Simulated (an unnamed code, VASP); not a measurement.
## Two plane-wave programs on SrRu3

```
CELL_PARAMETERS angstrom
4.07503 0.00000 0.00000
0.00000 4.07503 0.00000
0.00000 0.00000 4.07503
ATOMIC_POSITIONS crystal
Sr 0.00000 0.00000 0.00000
Ru 0.50000 0.00000 0.50000
Ru 0.00000 0.50000 0.50000
Ru 0.50000 0.50000 0.00000
```

Change from the starting cell: species swapped into the TmIn3 type (Pm-3m, No. 221).

Alike in both runs: task relaxation of cell and atoms; functional PBE; k mesh 4 × 4 × 4; occupations gaussian, width 0.1 eV; no spin polarisation.

|  | VASP | unnamed code |
| --- | --- | --- |
| version | VASP 6.6.1 | unnamed code |
| potentials or method | VASP PAW PBE potentials, release 64 (Sr_sv, Ru_pv) | scalar-relativistic, plane waves, PAW |
| plane-wave cutoff (eV) | 500 | 420 |
| valence electrons in the cell | 52 | 58 |

|  | VASP | unnamed code | unnamed code less VASP |
| --- | --- | --- | --- |
| gap on the k mesh at the Fermi level, each at its own relaxed structure (eV) | none | none | - |
| relaxed volume (Å³/atom) | 17.59 | 17.52 | -0.074 |
| relaxed length of the cell vector where the two differ most in proportion (Å) | 4.129 | 4.123 | -0.0058 |

A gap of «none» marks a metal or a gap that the smearing closes. VASP's potentials hold 52 valence electrons a cell and the unnamed code's 58, so a difference there can come from the potentials and not from the codes.

The k mesh is coarse, so the values compare programs but aren't converged.

Cost of the runs:

|  | VASP | unnamed code |
| --- | --- | --- |
| wall time | not given | 8.4 s |
| run on | 1 core | 1 thread |
| processor | Intel Xeon 8259CL | Arm Neoverse V1 |
| launch command | `mpirun -np 1 vasp_std > vasp.out` | `dft run input.yaml --threads 1 --pin off --max-ram 2048MiB --backend cpu --events-out ev --progress --plain --runs-dir out` |

Each run was timed once on a host shared with other jobs, which can slow it. The unnamed code's time covers its whole relaxation, of 5 steps. The unnamed code was a development build. These times show the scale of the cost.
